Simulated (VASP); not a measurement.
# ZrO2 (Fm-3m) in VASP: a series of runs

Runs on ZrO2. Level: PBE. Tasks: single point.

Program: VASP 6.6.1. These are calculated values, not measurements. Logs are shortened: lines on timing, memory, paths and dates and some standing lists are left out, and cuts for length are marked.

### 1 The cell of the first run

It takes space group Fm-3m (No. 225, cubic). The conventional cell has a = 5.116 Å, b = 5.116 Å, c = 5.116 Å, α = 90.00°, β = 90.00°, γ = 90.00°. Zr (site symmetry m-3m) has 8 O at 2.22 Å within 2.9 Å. O (site symmetry -43m) has 4 Zr at 2.22 Å and 6 O at 2.56 Å within 2.9 Å.

### 2 Single point, PBE

Input file INCAR:

```
ALGO = Normal
EDIFF = 1E-6
ENCUT = 600
GGA = PE
GGA_COMPAT = False
ISIF = 2
ISMEAR = 0
LASPH = True
LCHARG = False
LREAL = False
LWAVE = False
NBANDS = 19
NELM = 120
PREC = Accurate
SIGMA = 0.02
```

Input file KPOINTS:

```
k-points
0
Gamma
  8 8 8
```

Input file POSCAR:

```
ZrO2
1.0
    0.0000000000      2.5579376047      2.5579376047
    2.5579376047      0.0000000000      2.5579376047
    2.5579376047      2.5579376047      0.0000000000
Zr O
1 2
Direct
    0.0000000000      0.0000000000      0.0000000000
    0.2500000000      0.2500000000      0.2500000000
    0.7500000000      0.7500000000      0.7500000000
```

Potentials or basis: VASP PAW PBE potentials, release 64 (Zr_sv, O).

On the command line:

```bash
$ cat potpaw_PBE.64/Zr_sv/POTCAR potpaw_PBE.64/O/POTCAR > POTCAR
$ mpirun -np 1 vasp_std > vasp.out
```

OUTCAR:

```text
EDIFF = 1E-6
   ENCUT = 600
   GGA = PE
   ISIF = 2
   ISMEAR = 0
   LASPH = True
   LREAL = False
   NELM = 120
   PREC = Accurate

 ion  position               nearest neighbor table
   1  0.000  0.000  0.000-   3 2.22   3 2.22   3 2.22   2 2.22   3 2.22   2 2.22   2 2.22   2 2.22

   2  0.250  0.250  0.250-   1 2.22   1 2.22   1 2.22   1 2.22
   3  0.750  0.750  0.750-   1 2.22   1 2.22   1 2.22   1 2.22

  LATTYP: Found a face centered cubic cell.
 ALAT       =     5.1158752094

  Lattice vectors:

 A1 = (   0.0000000000,   2.5579376047,   2.5579376047)
 A2 = (   2.5579376047,   0.0000000000,   2.5579376047)
 A3 = (   2.5579376047,   2.5579376047,   0.0000000000)

Analysis of symmetry for initial positions (statically):
=====================================================================
 Subroutine PRICEL returns:
 Original cell was already a primitive cell.

 Routine SETGRP: Setting up the symmetry group for a
 face centered cubic supercell.

 Subroutine GETGRP returns: Found 48 space group operations
 (whereof 48 operations were pure point group operations)
 out of a pool of 48 trial point group operations.

The static configuration has the point symmetry O_h .

Analysis of symmetry for dynamics (positions and initial velocities):
=====================================================================
 Subroutine PRICEL returns:
 Original cell was already a primitive cell.

 Routine SETGRP: Setting up the symmetry group for a
 face centered cubic supercell.

 Subroutine GETGRP returns: Found 48 space group operations
 (whereof 48 operations were pure point group operations)
 out of a pool of 48 trial point group operations.

The dynamic configuration has the point symmetry O_h .

 Subroutine INISYM returns: Found 48 space group operations
 (whereof 48 operations are pure point group operations),
 and found     1 'primitive' translations

----------------------------------------------------------------------------------------

                                     Primitive cell

  volume of cell :      33.4734

  direct lattice vectors                    reciprocal lattice vectors
     0.000000000  2.557937605  2.557937605    -0.195469975  0.195469975  0.195469975
     2.557937605  0.000000000  2.557937605     0.195469975 -0.195469975  0.195469975
     2.557937605  2.557937605  0.000000000     0.195469975  0.195469975 -0.195469975

  length of vectors
     3.617470052  3.617470052  3.617470052     0.338563928  0.338563928  0.338563928

  position of ions in fractional coordinates (direct lattice)
     0.000000000  0.000000000  0.000000000
     0.250000000  0.250000000  0.250000000
     0.750000000  0.750000000  0.750000000

  ion indices of the primitive-cell ions
   primitive index   ion index
                 1           1
                 2           2
                 3           3

----------------------------------------------------------------------------------------

 KPOINTS: k-points

Automatic generation of k-mesh.
 Grid dimensions read from file:
 generate k-points for:    8    8    8

 Generating k-lattice:

  Cartesian coordinates                     Fractional coordinates (reciprocal lattice)
    -0.024433747  0.024433747  0.024433747     0.125000000  0.000000000  0.000000000
     0.024433747 -0.024433747  0.024433747     0.000000000  0.125000000  0.000000000
     0.024433747  0.024433747 -0.024433747     0.000000000  0.000000000  0.125000000

  Length of vectors
     0.042320491  0.042320491  0.042320491

  Shift w.r.t. Gamma in fractional coordinates (k-lattice)
     0.000000000  0.000000000  0.000000000

 Subroutine IBZKPT returns following result:
 ===========================================

 Found     29 irreducible k-points:

 Following reciprocal coordinates:
            Coordinates               Weight
  0.000000  0.000000  0.000000      1.000000
  0.125000  0.000000  0.000000      8.000000
  0.250000  0.000000  0.000000      8.000000
  0.375000  0.000000  0.000000      8.000000
  0.500000  0.000000  0.000000      4.000000
  0.125000  0.125000  0.000000      6.000000
[... 16 lines left out ...]
  0.500000  0.250000  0.125000     48.000000
 -0.375000  0.250000  0.125000     24.000000
 [... further k-points ...]
   k-points           NKPTS =     29   k-points in BZ     NKDIM =     29   number of bands    NBANDS=     19
   number of dos      NEDOS =    301   number of ions     NIONS =      3
   total plane-waves  NPLWV =  27000
   dimension x,y,z NGX =    30 NGY =   30 NGZ =   30
   dimension x,y,z NGXF=    60 NGYF=   60 NGZF=   60
   ions per type =               1   2
   NGX,Y,Z   is equivalent  to a cutoff of  13.79, 13.79, 13.79 a.u.
   NGXF,Y,Z  is equivalent  to a cutoff of  27.57, 27.57, 27.57 a.u.
 SYSTEM =  unknown system
   PREC   = accura    normal or accurate (medium, high low for compatibility)
   ISTART =      0    job   : 0-new  1-cont  2-samecut
   ICHARG =      2    charge: 1-file 2-atom 10-const
   ISPIN  =      1    spin polarized calculation?
   LNONCOLLINEAR =      F non collinear calculations
   LSORBIT =      F    spin-orbit coupling
   LASPH  =      T    aspherical Exc in radial PAW
   ENCUT  =  600.0 eV  44.10 Ry    6.64 a.u.   7.22  7.22  7.22*2*pi/ulx,y,z
   NELM   =    120;   NELMIN=  2; NELMDL= -5     # of ELM steps
   EDIFF  = 0.1E-05   stopping-criterion for ELM
   LREAL  =      F    real-space projection
   EDIFFG = 0.1E-04   stopping-criterion for IOM
   NSW    =      0    number of steps for IOM
   IBRION =     -1    ionic relax: 0-MD 1-quasi-New 2-CG
   NFREE  =      0    steps in history (QN), initial steepest desc. (CG)
   ISIF   =      2    stress and relaxation
   ISYM   =      2    0-nonsym 1-usesym 2-fastsym
   POTIM  = 0.5000    time-step for ionic-motion
   TEBEG  =    0.0;   TEEND  =   0.0 temperature during run
   PSTRESS=    0.0 pullay stress
   NELECT =      24.0000    total number of electrons
   NUPDOWN=      -1.0000    fix difference up-down
   EMIN   =  10.00;   EMAX   =-10.00  energy-range for DOS
   EFERMI =   0.00;   METHOD = LEGACY
   ISMEAR =     0;   SIGMA  =   0.02  broadening in eV -4-tet -1-fermi 0-gaus
   EFERMI_NEDOS =   21; number of points for ismear=-14 and -15
   IALGO  =     38    algorithm
   IMIX   =      4    mixing-type and parameters
     AMIX     =   0.40;   BMIX     =  1.00
     AMIX_MAG =   1.60;   BMIX_MAG =  1.00
  volume/ion in A,a.u.               =      11.16        75.30
  Fermi-wavevector in a.u.,A,eV,Ry     =   1.465251  2.768923 29.211163  2.146960
  Thomas-Fermi vector in A             =   2.581130
   LORBIT       =      0    0 simple, 1 ext, 2 COOP (PROOUT), +10 PAW based schemes
   GGA     = PE    functional components
   LHFCALC =     F    Hartree Fock is set to
   AEXX    =    0.0000 exact exchange contribution
   IVDW    =     0    specifies the selected vdW correction
   LEPSILON=     F    determine dielectric tensor
   LRPA    =     F    only Hartree local field effects (RPA)
 non-spin polarized calculation
 Gauss-broadening in eV      SIGMA  =   0.02
  energy-cutoff  :      600.00
  volume of cell :       33.47
 maximum number of plane-waves:      1139
 NGX is ok and might be reduce to    30
   NGX = 15   NGY = 15   NGZ = 15

 number of electron      23.9999994 magnetization

 Free energy of the ion-electron system (eV)
  ---------------------------------------------------
  ext. energy  EPLUGINS =         0.00000000
  ---------------------------------------------------
  free energy    TOTEN  =       -28.57332247 eV

  energy without entropy =      -28.57332247  energy(sigma->0) =      -28.57332247

 E-fermi :   7.1432     XC(G=0): -11.7009

 val. band max:        7.0504797910   @ k =   0.5000   0.5000   0.0000
 cond. band min:      10.3623168041   @ k =   0.0000   0.0000   0.0000
 fundamental gap:      3.3118370131
 Fermi energy:         7.1432072299

 k-point     1 :       0.0000    0.0000    0.0000
  band No.  band energies     occupation
      1     -41.1094      2.00000
      2     -18.9277      2.00000
      3     -18.9277      2.00000
      4     -18.9277      2.00000
      5     -11.0726      2.00000
      6      -8.5716      2.00000
[... 11 lines left out ...]
     18      16.2344      0.00000
     19      21.3137      0.00000

 k-point     2 :       0.1250    0.0000    0.0000
  band No.  band energies     occupation
      1     -41.1031      2.00000
      2     -19.0308      2.00000
      3     -18.9373      2.00000
      4     -18.9373      2.00000
      5     -10.8653      2.00000
      6      -8.7220      2.00000
[... 11 lines left out ...]
     18      16.0146      0.00000
     19      20.9626      0.00000

 k-point     3 :       0.2500    0.0000    0.0000
  band No.  band energies     occupation
      1     -41.0880      2.00000
      2     -19.2643      2.00000
      3     -18.9606      2.00000
      4     -18.9606      2.00000
      5     -10.4145      2.00000
      6      -8.9968      2.00000
[... 11 lines left out ...]
     18      15.9963      0.00000
     19      20.2562      0.00000

 k-point     4 :       0.3750    0.0000    0.0000
  band No.  band energies     occupation
      1     -41.0727      2.00000
      2     -19.4797      2.00000
      3     -18.9836      2.00000
      4     -18.9836      2.00000
      5     -10.1438      2.00000
      6      -9.0403      2.00000
[... 407 lines left out ...]
     18      16.6782      0.00000
     19      21.0148      0.00000

 k-point    23 :       0.5000    0.2500    0.1250
  band No.  band energies     occupation
      1     -41.0643      2.00000
      2     -19.4393      2.00000
      3     -19.1482      2.00000
      4     -19.0173      2.00000
      5      -9.7462      2.00000
      6      -9.2773      2.00000
[... 11 lines left out ...]
     18      17.5118      0.00000
     19      21.1580      0.00000

 k-point    24 :      -0.3750    0.2500    0.1250
  band No.  band energies     occupation
      1     -41.0592      2.00000
      2     -19.4776      2.00000
      3     -19.1838      2.00000
      4     -19.0302      2.00000
      5      -9.7518      2.00000
      6      -9.1686      2.00000
[... 11 lines left out ...]
     18      17.6358      0.00000
     19      21.3972      0.00000

 [... further k-points ...]

------------------------ aborting loop because EDIFF is reached ----------------------------------------

  FORCE on cell =-STRESS in cart. coord.  units (eV):
  Direction    XX          YY          ZZ          XY          YZ          ZX
  --------------------------------------------------------------------------------------
  -------------------------------------------------------------------------------------
  Total        0.0143561      0.0143561      0.0143561      0.0000000      0.0000000     -0.0000000
  in kB        0.6871425      0.6871425      0.6871425      0.0000000      0.0000000     -0.0000000
  external PRESSURE =       0.6871425 kB  Pullay stress =       0.0000000 kB

 VOLUME and BASIS-vectors are now :
 -----------------------------------------------------------------------------
  energy-cutoff  :      600.00
  volume of cell :       33.47
      direct lattice vectors                 reciprocal lattice vectors
     0.000000000  2.557937605  2.557937605    -0.195469975  0.195469975  0.195469975
     2.557937605  0.000000000  2.557937605     0.195469975 -0.195469975  0.195469975
     2.557937605  2.557937605  0.000000000     0.195469975  0.195469975 -0.195469975

 POSITION                                       TOTAL-FORCE (eV/Angst)
 -----------------------------------------------------------------------------------
      0.00000      0.00000      0.00000        -0.000000     -0.000000      0.000000
      1.27897      1.27897      1.27897        -0.000000     -0.000000     -0.000000
      3.83691      3.83691      3.83691         0.000000      0.000000      0.000000
 -----------------------------------------------------------------------------------
    total drift:                                0.000000     -0.000000      0.000000

  FREE ENERGIE OF THE ION-ELECTRON SYSTEM (eV)
  ---------------------------------------------------
  free  energy   TOTEN  =       -28.5733224688 eV

  energy  without entropy=      -28.5733224688  energy(sigma->0) =      -28.57332247
```

It took 45 s on 1 thread of AMD EPYC 7R43 (Zen 3), shared host; peak memory 0.14 GiB.

What came out:

* Free energy: -28.5733 eV
* Pressure: 0.1 GPa
* Band gap on the k mesh: 3.31 eV (least direct gap 3.74 eV)

Levels at points of the mesh, in eV from the valence-band top:
| k point | band 9 | band 10 | band 11 | band 12 | band 13 | band 14 | band 15 | band 16 |
| --- | --- | --- | --- | --- | --- | --- | --- | --- |
| (0.00, 0.00, 0.00) | -5.14 | -0.53 | -0.53 | -0.53 | 3.31 | 3.31 | 6.47 | 9.18 |
| (0.50, 0.00, 0.00) | -2.50 | -2.46 | -1.63 | -1.63 | 3.93 | 3.93 | 5.95 | 8.30 |
| (0.50, 0.50, 0.00) | -3.12 | -1.49 | -1.49 | 0.00 | 3.74 | 4.66 | 5.69 | 7.15 |

(Part 1 of 2 ends here.)
